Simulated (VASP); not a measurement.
A run of VASP 6.6.1:

The input INCAR:

```
ALGO = Normal ; EDIFF = 1E-6
ENCUT = 500 ; GGA = PS
GGA_COMPAT = F ; ISIF = 2
ISMEAR = 0 ; LASPH = T
LCHARG = F ; LREAL = F
LWAVE = F ; NBANDS = 13
NELM = 120 ; PREC = Accurate
SIGMA = 0.1
```

File KPOINTS:

```
k-points
0
Gamma
  15 15 15
```

POSCAR

```
Pb
1.0
   -1.8054862843      1.8054862843      1.8054862843
    1.8054862843     -1.8054862843      1.8054862843
    1.8054862843      1.8054862843     -1.8054862843
Pb
1
Direct
    0.0000000000      0.0000000000      0.0000000000
```

Potentials or basis: VASP PAW PBE potentials, release 64 (Pb_d).

Launch:

```sh
$ cat potpaw_PBE.64/Pb_d/POTCAR > POTCAR
$ mpirun -np 1 vasp_std > vasp.out
```

Hardware: 1 thread of Intel Xeon 8481C (shared host).

Question: How long does it take, and how much memory?

Answer: It took 18 s on 1 thread of Intel Xeon 8481C, on a shared host, peak memory 0.16 GiB. Counts: scf iterations 11, k points 120.
